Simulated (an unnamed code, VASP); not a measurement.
One calculation of Li, two programs

The input INCAR:

```
ALGO     = Normal         # electronic algorithm
EDIFF    = 1E-8           # SCF threshold, eV
ENCUT    = 520            # plane-wave cutoff, eV
GGA      = PE             # functional
ISIF     = 2              # what is computed and relaxed
ISMEAR   = -1             # smearing method
LASPH    = T              # aspherical terms in the spheres
LCHARG   = F              # write CHGCAR
LEFG     = T            
LREAL    = F              # projectors in reciprocal space
LWAVE    = F              # write WAVECAR
NBANDS   = 12             # bands
NELM     = 100            # most SCF steps
PREC     = Accurate       # precision mode
SIGMA    = 0.05           # smearing width, eV
```

File KPOINTS:

```
k-points
0
Gamma
  12 12 12
```

The input POSCAR:

```
Li
1.0
    1.5188472484      0.8769068677      7.4333932688
   -1.5188472484      0.8769068677      7.4333932688
    0.0000000000     -1.7538137355      7.4333932688
Li
3
Direct
    0.0000000000      0.0000000000      0.0000000000
    0.2220000000      0.2220000000      0.2220000000
    0.7780000000      0.7780000000      0.7780000000
```

Input for the unnamed code:

```yaml
crystal:
  lattice:
    - [1.5188472484, 0.8769068677, 7.4333932688]
    - [-1.5188472484, 0.8769068677, 7.4333932688]
    - [0.0, -1.7538137355, 7.4333932688]
  atoms:
    - { symbol: Li, position: [0.0, 0.0, 0.0] }
    - { symbol: Li, position: [0.222, 0.222, 0.222] }
    - { symbol: Li, position: [0.778, 0.778, 0.778] }
kpoints:
  mp_grid: { grid: [12, 12, 12] }
scf:
  occupations: { method: fermi_dirac, width: 0.05 }
hamiltonian:
  xc: pbe
  pseudopotentials: { kind: all_electron, datasets: crystal }
output:
  forces: true
  stress: true
  eigenvalues: true
  efg: { contact_densities: true }
```

Change from the starting cell: volume scaled by 0.94, crystal datasets.

Alike in both runs: task electric field gradients; functional PBE; k mesh 12 × 12 × 12; occupations fermi-dirac, width 0.05 eV; no spin polarisation.

|  | VASP | unnamed code |
| --- | --- | --- |
| version | VASP 6.6.1 | unnamed code |
| potentials or method | VASP PAW PBE potentials, release 64 (Li_sv), cutoff 520 eV | all-electron PAW with datasets made for the crystal, scalar-relativistic |

|  | VASP | unnamed code | unnamed code less VASP |
| --- | --- | --- | --- |
| rms of the force components (eV/Å) | 0.005 | 0.005 | -0.0001 |

Atom by atom the forces differ by 0.000 eV/Å (rms over components). The unnamed code ran all-electron here, and VASP with PAW potentials. The unnamed code's warnings: printed levels off.

Noted on VASP's run: the cutoff is under 1.25 times that of the potentials, so the pressure is a little rough.

Run times:

|  | unnamed code | VASP |
| --- | --- | --- |
| wall time | 2.7 s | not given |
| run on | 1 thread | 1 core |
| processor | Intel Xeon 6975P-C (Granite Rapids) | Intel Xeon 8259CL |
| launch command | `dft run input.yaml --threads 1 --pin off --max-ram 6144MiB --backend cpu --events-out ev --progress --plain --runs-dir out` | `mpirun -np 1 vasp_std > vasp.out` |

Each time is that of a single run on a shared host, so it is rough. A time includes anything else that the run computed. The unnamed code was a development build. These times show the scale of the cost.
